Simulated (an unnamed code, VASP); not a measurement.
# Cu: VASP beside the unnamed code

File INCAR:

```
SYSTEM = Cu
PREC = Accurate ; ENCUT = 520
EDIFF = 1E-6 ; ISMEAR = 0
SIGMA = 0.15 ; LREAL = .False.
LASPH = .True. ; NELM = 60
ALGO = Fast ; ISIF = 2
LWAVE = .False. ; LCHARG = .False.
GGA = PE ; NBANDS = 18
```

KPOINTS

```
regular mesh
0
Gamma
  20 20 20
  0 0 0
```

Contents of POSCAR:

```
Cu
1.0
    1.2386412945     -4.0308860292      0.0000000000
    1.2386412945      4.0308860292      0.0000000000
    0.0000000000      0.0000000000      2.5142119659
Cu
2
Direct
    0.1340351705      0.8659648295      0.2500000000
    0.8659648295      0.1340351705      0.7500000000
```

Input for the unnamed code:

```yaml
crystal:
  lattice:
    - [1.2386412945, -4.0308860292, 0.0]
    - [1.2386412945, 4.0308860292, 0.0]
    - [0.0, 0.0, 2.5142119659]
  atoms:
    - { symbol: Cu, position: [0.1340351705, 0.8659648295, 0.25] }
    - { symbol: Cu, position: [0.8659648295, 0.1340351705, 0.75] }
basis:
  ecutwfc: 520.0
kpoints:
  mp_grid: { grid: [20, 20, 20] }
hamiltonian:
  xc: pbe
  pseudopotentials: { kind: paw, paw: { folder: soft_1 } }
scf:
  occupations: { method: gaussian, width: 0.15 }
output:
  forces: true
  stress: true
  eigenvalues: true
  write_density: true
  write_potential: true
  elf: true
  volumetric_format: npy
```

Alike in both runs: task single point; functional PBE; k mesh 20 × 20 × 20; occupations gaussian, width 0.15 eV; no spin polarisation.

|  | VASP | unnamed code |
| --- | --- | --- |
| version | VASP 6.6.1 | unnamed code |
| potentials or method | VASP PAW PBE potentials, release 64 (Cu) | scalar-relativistic, plane waves, PAW |
| plane-wave cutoff (eV) | 520 | 520 |
| valence electrons in the cell | 22 | 38 |

```csv
,VASP,unnamed code,unnamed code less VASP
gap on the k mesh at the Fermi level (eV),none,none,-
pressure (GPa),1.4,0.0,-1.42
"traceless stress, the component that is largest in VASP (GPa)",0.26,0.19,-0.067
```

A gap of «none» marks a metal or a gap that the smearing closes. VASP's potentials hold 22 valence electrons a cell and the unnamed code's 38, so a difference there can come from the potentials and not from the codes.

How long it took:

|  | VASP | unnamed code |
| --- | --- | --- |
| wall time | not given | 37 s |
| run on | 1 core | 2 threads |
| processor | Intel Xeon 8259CL | Arm Neoverse V1 |
| launch command | `mpirun -np 1 vasp_std > vasp.out` | `dft run input.yaml --threads 2 --pin off --max-ram 4096MiB --backend cpu --events-out ev --progress --plain --runs-dir out` |

Each time is that of a single run on a host shared with other jobs, which can slow it. A time includes anything else that the run computed. The unnamed code was a development build.
